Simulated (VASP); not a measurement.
# BN (R3m) in VASP: single point with HSE06

Aim: the single point of BN with HSE06.

Program: VASP 6.6.1. These are calculated values, not measurements. Logs are shortened: lines on timing, memory, paths and dates and some standing lists are left out, and cuts for length are marked.

### 1 The cell of the first run

Symmetry: R3m, No. 160, trigonal system. Conventional cell: a = 2.629 Å, b = 2.629 Å, c = 6.223 Å, α = 90.00°, β = 90.00°, γ = 120.00°. Within 2.1 Å of B (site symmetry 3m) lie 4 N at 1.56 to 1.60 Å. N (site symmetry 3m) has 4 B at 1.56 to 1.60 Å within 2.1 Å.

### 2 Single point, HSE06 (epitaxial 111 strain +3.0%)

File POSCAR:

```
BN
1.0
   -0.0416672041      1.8173030249      1.8173030249
    1.8173030249     -0.0416672041      1.8173030249
    1.8173030249      1.8173030249     -0.0416672041
B N
1 1
Direct
    0.0000135516      0.0000135516      0.0000135516
    0.2499864484      0.2499864484      0.2499864484
```

File INCAR.step1:

```
PREC = Accurate
ENCUT = 520
EDIFF = 1E-5
ISMEAR = 0
SIGMA = 0.01
LREAL = F
LASPH = T
NELM = 80
ALGO = Normal
ISIF = 2
LWAVE = T
LCHARG = F
NBANDS = 11
GGA = PE
```

File INCAR.step2:

```
PREC = Accurate
ENCUT = 520
EDIFF = 1E-6
ISMEAR = 0
SIGMA = 0.01
LREAL = F
LASPH = T
NELM = 80
ALGO = Normal
ISIF = 2
LWAVE = F
LCHARG = F
GGA = PE
LHFCALC = T
HFSCREEN = 0.2079
PRECFOCK = Normal
NBANDS = 11
ISTART = 1
```

File KPOINTS:

```
regular mesh
0
Gamma
  8 8 8
```

Potentials or basis: VASP PAW PBE potentials, release 64 (B, N).

Command:

```console
> cat potpaw_PBE.64/B/POTCAR potpaw_PBE.64/N/POTCAR > POTCAR
> cp INCAR.step1 INCAR
> mpirun -np 1 vasp_std > vasp.out
> cp INCAR.step2 INCAR
> mpirun -np 1 vasp_std > vasp.out
```

OUTCAR:

```text
PREC = Accurate
   ENCUT = 520
   EDIFF = 1E-6
   ISMEAR = 0
   LREAL = F
   LASPH = T
   NELM = 80
   ISIF = 2
   GGA = PE
   LHFCALC = T
   HFSCREEN = 0.2079
   PRECFOCK = Normal
   ISTART = 1

 ion  position               nearest neighbor table
   1  0.000  0.000  0.000-   2 1.56   2 1.60   2 1.60   2 1.60
   2  0.250  0.250  0.250-   1 1.56   1 1.60   1 1.60   1 1.60

  LATTYP: Found a trigonal (rhomboedric) cell.
 ALAT       =     2.5703923289
 COS(alpha) =     0.4769465915

  Lattice vectors:

 A1 = (  -0.0416672041,   1.8173030249,   1.8173030249)
 A2 = (   1.8173030249,  -0.0416672041,   1.8173030249)
 A3 = (   1.8173030249,   1.8173030249,  -0.0416672041)

Analysis of symmetry for initial positions (statically):
=====================================================================
 Subroutine PRICEL returns:
 Original cell was already a primitive cell.

 Routine SETGRP: Setting up the symmetry group for a
 trigonal (rhombohedral) supercell.

 Subroutine GETGRP returns: Found  6 space group operations
 (whereof  6 operations were pure point group operations)
 out of a pool of 12 trial point group operations.

The static configuration has the point symmetry C_3v.

Analysis of symmetry for dynamics (positions and initial velocities):
=====================================================================
 Subroutine PRICEL returns:
 Original cell was already a primitive cell.

 Routine SETGRP: Setting up the symmetry group for a
 trigonal (rhombohedral) supercell.

 Subroutine GETGRP returns: Found  6 space group operations
 (whereof  6 operations were pure point group operations)
 out of a pool of 12 trial point group operations.

The dynamic configuration has the point symmetry C_3v.

 Subroutine INISYM returns: Found  6 space group operations
 (whereof  6 operations are pure point group operations),
 and found     1 'primitive' translations

----------------------------------------------------------------------------------------

                                     Primitive cell

  volume of cell :      12.4164

  direct lattice vectors                    reciprocal lattice vectors
    -0.041667204  1.817303025  1.817303025    -0.265846923  0.272085307  0.272085307
     1.817303025 -0.041667204  1.817303025     0.272085307 -0.265846923  0.272085307
     1.817303025  1.817303025 -0.041667204     0.272085307  0.272085307 -0.265846923

  length of vectors
     2.570392329  2.570392329  2.570392329     0.467691581  0.467691581  0.467691581

[... 97 lines left out ...]
   IALGO  =     38    algorithm
   IMIX   =      1    mixing-type and parameters
     AMIX     =   0.40;   BMIX     =  1.00
     AMIX_MAG =   1.60;   BMIX_MAG =  1.00
  volume/ion in A,a.u.               =       6.21        41.89
  Fermi-wavevector in a.u.,A,eV,Ry     =   1.413969  2.672014 27.202246  1.999309
  Thomas-Fermi vector in A             =   2.535560
   LORBIT       =      0    0 simple, 1 ext, 2 COOP (PROOUT), +10 PAW based schemes
   GGA     = PE    functional components
   LHFCALC =     T    Hartree Fock is set to
   PRECFOCK=normal    Normal, Fast or Accurate (Low or Medium for compatibility)
   ENCUT4O =  -1.0   cutoff for four orbital integrals eV
   NKREDX  =     1    reduce k-point grid by
   NKREDY  =     1    reduce k-point grid by
   NKREDZ  =     1    reduce k-point grid by
   AEXX    =    0.2500 exact exchange contribution
   HFSCREEN=    0.2079 screening length (either q_TF or 0.3 A-1)
   HFSCREENC=   0.2079 screening length for correlation (either q_TF or 0.3 A-1)
   ENCUTFOCK=  -1.0 apply spherical cutoff to Coloumb kernel
   IVDW    =     0    specifies the selected vdW correction
   LEPSILON=     F    determine dielectric tensor
   LRPA    =     F    only Hartree local field effects (RPA)
 non-spin polarized calculation
 Gauss-broadening in eV      SIGMA  =   0.01
  energy-cutoff  :      520.00
  volume of cell :       12.42
 maximum number of plane-waves:       340
  NGX = 16; NGY = 16; NGZ = 16

 number of electron       8.0000001 magnetization

 Free energy of the ion-electron system (eV)
  ---------------------------------------------------
  ext. energy  EPLUGINS =         0.00000000
  ---------------------------------------------------
  free energy    TOTEN  =       -20.24603463 eV

  energy without entropy =      -20.24603463  energy(sigma->0) =      -20.24603463

 E-fermi :   6.0402     XC(G=0): -10.2995

 val. band max:        5.9850029584   @ k =   0.0000   0.0000   0.0000
 cond. band min:      11.6283584723   @ k =   0.5000   0.5000   0.0000
 fundamental gap:      5.6433555139
 Fermi energy:         6.0401823607

 k-point     1 :       0.0000    0.0000    0.0000
  band No.  band energies     occupation
      1     -15.5729      2.00000
      2       5.9329      2.00000
      3       5.9329      2.00000
      4       5.9850      2.00000
      5      15.9401      0.00000
      6      15.9401      0.00000
      7      16.2302      0.00000
      8      17.8997      0.00000
      9      31.7167      0.00000
     10      35.0863      0.00000
     11      35.0863      0.00000
[... 309 lines left out ...]
 k-point    24 :       0.3750    0.1250    0.1250
  band No.  band energies     occupation
      1     -13.1982      2.00000
      2      -1.0964      2.00000
      3       2.8625      2.00000
      4       4.7816      2.00000
      5      17.5829      0.00000
      6      17.8542      0.00000
      7      18.5657      0.00000
      8      21.2359      0.00000
      9      28.6815      0.00000
     10      29.9600      0.00000
     11      34.0890      0.00000

 [... further k-points ...]

------------------------ aborting loop because EDIFF is reached ----------------------------------------

  FORCE on cell =-STRESS in cart. coord.  units (eV):
  Direction    XX          YY          ZZ          XY          YZ          ZX
  --------------------------------------------------------------------------------------
  -------------------------------------------------------------------------------------
  Total       -1.7578049     -1.7578049     -1.7578049      0.7385213      0.7385213      0.7385213
  in kB     -226.8227231   -226.8227231   -226.8227231     95.2969291     95.2969291     95.2969291
  external PRESSURE =    -226.8227231 kB  Pullay stress =       0.0000000 kB

 VOLUME and BASIS-vectors are now :
 -----------------------------------------------------------------------------
  energy-cutoff  :      520.00
  volume of cell :       12.42
      direct lattice vectors                 reciprocal lattice vectors
    -0.041667204  1.817303025  1.817303025    -0.265846923  0.272085307  0.272085307
     1.817303025 -0.041667204  1.817303025     0.272085307 -0.265846923  0.272085307
     1.817303025  1.817303025 -0.041667204     0.272085307  0.272085307 -0.265846923

 POSITION                                       TOTAL-FORCE (eV/Angst)
 -----------------------------------------------------------------------------------
      0.00005      0.00005      0.00005        -0.017177     -0.017177     -0.017177
      0.89819      0.89819      0.89819         0.017177      0.017177      0.017177
 -----------------------------------------------------------------------------------
    total drift:                                0.000014      0.000014      0.000014

  FREE ENERGIE OF THE ION-ELECTRON SYSTEM (eV)
  ---------------------------------------------------
  free  energy   TOTEN  =       -20.2460346304 eV

  energy  without entropy=      -20.2460346304  energy(sigma->0) =      -20.24603463
```

OUTCAR.step1:

```text
PREC = Accurate
   ENCUT = 520
   EDIFF = 1E-5
   ISMEAR = 0
   LREAL = F
   LASPH = T
[... 557 lines left out ...]
 -----------------------------------------------------------------------------------
      0.00005      0.00005      0.00005        -0.024830     -0.024830     -0.024830
      0.89819      0.89819      0.89819         0.024830      0.024830      0.024830
 -----------------------------------------------------------------------------------
    total drift:                                0.000230      0.000230      0.000230

  FREE ENERGIE OF THE ION-ELECTRON SYSTEM (eV)
  ---------------------------------------------------
  free  energy   TOTEN  =       -17.4040008334 eV

  energy  without entropy=      -17.4040008334  energy(sigma->0) =      -17.40400083
```

Wall time 20 min (1 thread of AMD EPYC 9R45 (Zen 5), shared host); peak memory 0.2 GiB.

Results:

| Property | Result |
| --- | --- |
| Free energy | -20.2460 eV |
| Pressure | -22.7 GPa |
| Largest force | 0.030 eV/Å |
| Band gap on the k mesh | 5.64 eV (least direct gap 9.96 eV) |

Forces in eV/Å, atoms in the order of the input:
```
B   -0.017 -0.017 -0.017
N    0.017  0.017  0.017
```

Caveat: the cell differs from its parent crystal (epitaxial 111 strain +3.0%); the cell stands under tension; the PAW data sets were made with another functional, which shifts forces and pressure a little. A k mesh can miss the band edges.
